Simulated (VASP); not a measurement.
# P (Imma) in VASP: further runs, part 3 of 3

VASP 6.6.1.

### Step 5. Single point, PBEsol

INCAR reads:

```
  PREC = Accurate
  ENCUT = 520
  EDIFF = 1E-7
  ISMEAR = 0
  SIGMA = 0.15
  LREAL = F
  LASPH = T
  NELM = 100
  ALGO = Normal
  ISIF = 2
  LWAVE = F
  LCHARG = F
  GGA = PS
  NBANDS = 12
```

KPOINTS reads:

```
regular mesh
0
Gamma
  20 20 20
```

POSCAR reads:

```
P
1.0
   -1.5498635453      2.3045459397      2.2142597904
    1.5498635453     -2.3045459397      2.2142597904
    1.5498635453      2.3045459397     -2.2142597904
P
2
Direct
    0.8033091100      0.0533091100      0.7500000000
    0.1966908900      0.9466908900      0.2500000000
```

Potentials or basis: VASP PAW PBE potentials, release 64 (P).

Started as:

```console
cat potpaw_PBE.64/P/POTCAR > POTCAR
mpirun -np 1 vasp_std > vasp.out
```

OUTCAR:

```text
PREC = Accurate
   ENCUT = 520
   EDIFF = 1E-7
   ISMEAR = 0
   LREAL = F
   LASPH = T
   NELM = 100
   ISIF = 2
   GGA = PS

 ion  position               nearest neighbor table
   1  0.803  0.053  0.750-   2 2.33   2 2.33   2 2.35   2 2.35
   2  0.197  0.947  0.250-   1 2.33   1 2.33   1 2.35   1 2.35

  LATTYP: Found a body centered orthorhombic cell.
 ALAT       =     3.0997270906
 B/A-ratio  =     1.4286804778
 C/A-ratio  =     1.4869347348

  Lattice vectors:

 A1 = (   1.5498635453,  -2.3045459397,  -2.2142597904)
 A2 = (  -1.5498635453,  -2.3045459397,   2.2142597904)
 A3 = (  -1.5498635453,   2.3045459397,  -2.2142597904)

Analysis of symmetry for initial positions (statically):
=====================================================================
 Subroutine PRICEL returns:
 Original cell was already a primitive cell.

 Routine SETGRP: Setting up the symmetry group for a
 body centered orthorhombic supercell.

 Subroutine GETGRP returns: Found  8 space group operations
 (whereof  4 operations were pure point group operations)
 out of a pool of  8 trial point group operations.

The static configuration has the point symmetry C_2h.
 The point group associated with its full space group is D_2h.

Analysis of symmetry for dynamics (positions and initial velocities):
=====================================================================
 Subroutine PRICEL returns:
 Original cell was already a primitive cell.

 Routine SETGRP: Setting up the symmetry group for a
 body centered orthorhombic supercell.

 Subroutine GETGRP returns: Found  8 space group operations
 (whereof  4 operations were pure point group operations)
 out of a pool of  8 trial point group operations.

The dynamic configuration has the point symmetry C_2h.
 The point group associated with its full space group is D_2h.

 Subroutine INISYM returns: Found  8 space group operations
 (whereof  4 operations are pure point group operations),
 and found     1 'primitive' translations

----------------------------------------------------------------------------------------

                                     Primitive cell

  volume of cell :      31.6350

  direct lattice vectors                    reciprocal lattice vectors
    -1.549863545  2.304545940  2.214259790     0.000000000  0.216962479  0.225809095
     1.549863545 -2.304545940  2.214259790     0.322609046  0.000000000  0.225809095
     1.549863545  2.304545940 -2.214259790     0.322609046  0.216962479  0.000000000

  length of vectors
     3.551894624  3.551894624  3.551894624     0.313149269  0.393784642  0.388779261

  position of ions in fractional coordinates (direct lattice)
     0.803309110  0.053309110  0.750000000
     0.196690890  0.946690890  0.250000000

  ion indices of the primitive-cell ions
   primitive index   ion index
                 1           1
                 2           2

----------------------------------------------------------------------------------------

 KPOINTS: regular mesh

Automatic generation of k-mesh.
 Grid dimensions read from file:
 generate k-points for:   20   20   20

[... 42 lines left out ...]
 -0.450000  0.050000 -0.000000      8.000000
 -0.400000  0.050000  0.000000      8.000000
 [... further k-points ...]
   k-points           NKPTS =   1166   k-points in BZ     NKDIM =   1166   number of bands    NBANDS=     12
   number of dos      NEDOS =    301   number of ions     NIONS =      2
   total plane-waves  NPLWV =  21952
   dimension x,y,z NGX =    28 NGY =   28 NGZ =   28
   dimension x,y,z NGXF=    56 NGYF=   56 NGZF=   56
   ions per type =               2
   NGX,Y,Z   is equivalent  to a cutoff of  13.11, 13.11, 13.11 a.u.
   NGXF,Y,Z  is equivalent  to a cutoff of  26.21, 26.21, 26.21 a.u.
 SYSTEM =  unknown system
   PREC   = accura    normal or accurate (medium, high low for compatibility)
   ISTART =      0    job   : 0-new  1-cont  2-samecut
   ICHARG =      2    charge: 1-file 2-atom 10-const
   ISPIN  =      1    spin polarized calculation?
   LNONCOLLINEAR =      F non collinear calculations
   LSORBIT =      F    spin-orbit coupling
   LASPH  =      T    aspherical Exc in radial PAW
   ENCUT  =  520.0 eV  38.22 Ry    6.18 a.u.   6.60  6.60  6.60*2*pi/ulx,y,z
   NELM   =    100;   NELMIN=  2; NELMDL= -5     # of ELM steps
   EDIFF  = 0.1E-06   stopping-criterion for ELM
   LREAL  =      F    real-space projection
   EDIFFG = 0.1E-05   stopping-criterion for IOM
   NSW    =      0    number of steps for IOM
   IBRION =     -1    ionic relax: 0-MD 1-quasi-New 2-CG
   NFREE  =      0    steps in history (QN), initial steepest desc. (CG)
   ISIF   =      2    stress and relaxation
   ISYM   =      2    0-nonsym 1-usesym 2-fastsym
   POTIM  = 0.5000    time-step for ionic-motion
   TEBEG  =    0.0;   TEEND  =   0.0 temperature during run
   PSTRESS=    0.0 pullay stress
   NELECT =      10.0000    total number of electrons
   NUPDOWN=      -1.0000    fix difference up-down
   EMIN   =  10.00;   EMAX   =-10.00  energy-range for DOS
   EFERMI =   0.00;   METHOD = LEGACY
   ISMEAR =     0;   SIGMA  =   0.15  broadening in eV -4-tet -1-fermi 0-gaus
   EFERMI_NEDOS =   21; number of points for ismear=-14 and -15
   IALGO  =     38    algorithm
   IMIX   =      4    mixing-type and parameters
     AMIX     =   0.40;   BMIX     =  1.00
     AMIX_MAG =   1.60;   BMIX_MAG =  1.00
  volume/ion in A,a.u.               =      15.82       106.74
  Fermi-wavevector in a.u.,A,eV,Ry     =   1.115199  2.107421 16.921141  1.243669
  Thomas-Fermi vector in A             =   2.251801
   LORBIT       =      0    0 simple, 1 ext, 2 COOP (PROOUT), +10 PAW based schemes
   GGA     = PS    functional components
   LHFCALC =     F    Hartree Fock is set to
   AEXX    =    0.0000 exact exchange contribution
   IVDW    =     0    specifies the selected vdW correction
   LEPSILON=     F    determine dielectric tensor
   LRPA    =     F    only Hartree local field effects (RPA)
 non-spin polarized calculation
 Gauss-broadening in eV      SIGMA  =   0.15
  energy-cutoff  :      520.00
  volume of cell :       31.63
 maximum number of plane-waves:       875
   NGX = 13   NGY = 13   NGZ = 13

 number of electron      10.0000001 magnetization

 Free energy of the ion-electron system (eV)
  ---------------------------------------------------
  ext. energy  EPLUGINS =         0.00000000
  ---------------------------------------------------
  free energy    TOTEN  =       -11.11921774 eV

  energy without entropy =      -11.10991316  energy(sigma->0) =      -11.11456545

 E-fermi :   8.6451     XC(G=0): -10.9788

 val. band max:        8.6446205094   @ k =  -0.3500   0.4000   0.1500
 cond. band min:       8.6461616579   @ k =  -0.1000  -0.1000   0.1000
 fundamental gap:      0.0015411485
 Fermi energy:         8.6451425439

 k-point     1 :       0.0000    0.0000    0.0000
  band No.  band energies     occupation
      1      -7.5343      2.00000
      2       4.5939      2.00000
      3       4.7662      2.00000
      4       5.3928      2.00000
      5       8.9835      0.00142
      6       9.5862      0.00000
      7      11.5984      0.00000
      8      12.7131      0.00000
      9      16.1038      0.00000
     10      16.1956      0.00000
     11      16.5345      0.00000
     12      17.5399      0.00000
[... 331 lines left out ...]
 k-point    24 :      -0.4000    0.0500    0.0000
  band No.  band energies     occupation
      1      -5.8590      2.00000
      2      -1.7592      2.00000
      3       5.9135      2.00000
      4       7.4079      2.00000
      5       8.4254      1.96168
      6      10.4567      0.00000
      7      10.9867      0.00000
      8      11.5751      0.00000
      9      14.7023      0.00000
     10      17.0959      0.00000
     11      18.5806      0.00000
     12      19.6903      0.00000

 [... further k-points ...]

------------------------ aborting loop because EDIFF is reached ----------------------------------------

  FORCE on cell =-STRESS in cart. coord.  units (eV):
  Direction    XX          YY          ZZ          XY          YZ          ZX
  --------------------------------------------------------------------------------------
  -------------------------------------------------------------------------------------
  Total        1.4004003      1.8041325     -2.6476603      0.0000000      0.0000000      0.0000000
  in kB       70.9243541     91.3716825   -134.0927941      0.0000000      0.0000000      0.0000000
  external PRESSURE =       9.4010808 kB  Pullay stress =       0.0000000 kB

 VOLUME and BASIS-vectors are now :
 -----------------------------------------------------------------------------
  energy-cutoff  :      520.00
  volume of cell :       31.63
      direct lattice vectors                 reciprocal lattice vectors
    -1.549863545  2.304545940  2.214259790     0.000000000  0.216962479  0.225809095
     1.549863545 -2.304545940  2.214259790     0.322609046  0.000000000  0.225809095
     1.549863545  2.304545940 -2.214259790     0.322609046  0.216962479  0.000000000

 POSITION                                       TOTAL-FORCE (eV/Angst)
 -----------------------------------------------------------------------------------
      0.00000      3.45682      0.23608         0.000000      0.000000      0.885208
      1.54986     -1.15227      1.97818        -0.000000     -0.000000     -0.885208
 -----------------------------------------------------------------------------------
    total drift:                                0.000000     -0.000000      0.000000

  FREE ENERGIE OF THE ION-ELECTRON SYSTEM (eV)
  ---------------------------------------------------
  free  energy   TOTEN  =       -11.1192177388 eV

  energy  without entropy=      -11.1099131644  energy(sigma->0) =      -11.11456545
```

stdout:

```text
POSCAR found type information on POSCAR P
 POSCAR found :  1 types and       2 ions
 scaLAPACK will be used
 -----------------------------------------------------------------------------
|                                                                             |
|                                                                             |
|     You enforced a specific xc type in the INCAR file but a different       |
|     I HOPE YOU KNOW WHAT YOU ARE DOING!                                     |
|                                                                             |
 -----------------------------------------------------------------------------

 LDA part: xc-table for (Slater+PW92), standard interpolation
 POSCAR, INCAR and KPOINTS ok, starting setup
 FFT: planning ... GRIDC
 FFT: planning ... GRID_SOFT
 FFT: planning ... GRID
 WAVECAR not read
 entering main loop
```

It took 3.3 min on 1 thread of AMD EPYC 9R45 (Zen 5), shared host; peak memory 0.4 GiB.

Results:

```yaml
Free_energy: -11.1192 eV
Pressure: 0.9 GPa
Largest_force: 0.885 eV/Å
Band_gap_on_the_k_mesh: zero (bands 5 and 6 overlap by 3.01 eV)
```

Forces on the atoms (eV/Å):
```
P    0.000  0.000  0.885
P    0.000  0.000 -0.885
```

Caveat: the stress differs along the axes, from -13 to 9 GPa; the PAW data sets were made with another functional, which shifts forces and pressure a little.

### Step 6. Overview

| cell | gap on the mesh (eV) | pressure (GPa) | largest force (eV/Å) |
| --- | --- | --- | --- |
| a = 3.566 Å, angles 122.5, 88.7, 119.0°, 2 atoms | none | -1.2 | 0.60 |
| a = 3.547 Å, angles 124.0, 91.5, 114.4°, 2 atoms | none | -0.3 | 0.14 |
| a = 3.637 Å, angles 119.9, 83.7, 127.7°, 2 atoms | none | -1.4 | 1.03 |
| a = 3.552 Å, angles 128.3, 99.1, 102.9°, 2 atoms | none | 0.9 | 0.89 |

Alike in all rows: task single point; level PBEsol; potentials or basis VASP PAW PBE potentials, release 64 (P); no spin polarisation; k mesh 20 × 20 × 20; cutoff (eV) 520; smearing gaussian 0.15 eV.

Caveats: the PAW data sets were made with another functional, which shifts forces and pressure a little; the stress differs along the axes, from -6 to 3 GPa (at least some runs); the stress differs along the axes, from -4 to 3 GPa (at least some runs); the stress differs along the axes, from -18 to 18 GPa (at least some runs); the stress differs along the axes, from -13 to 9 GPa (at least some runs).

Total energies depend on the potentials used, so only differences within one code and one set of settings carry meaning.

The gap in the log of VASP goes by the Fermi energy; the results here count the filled bands.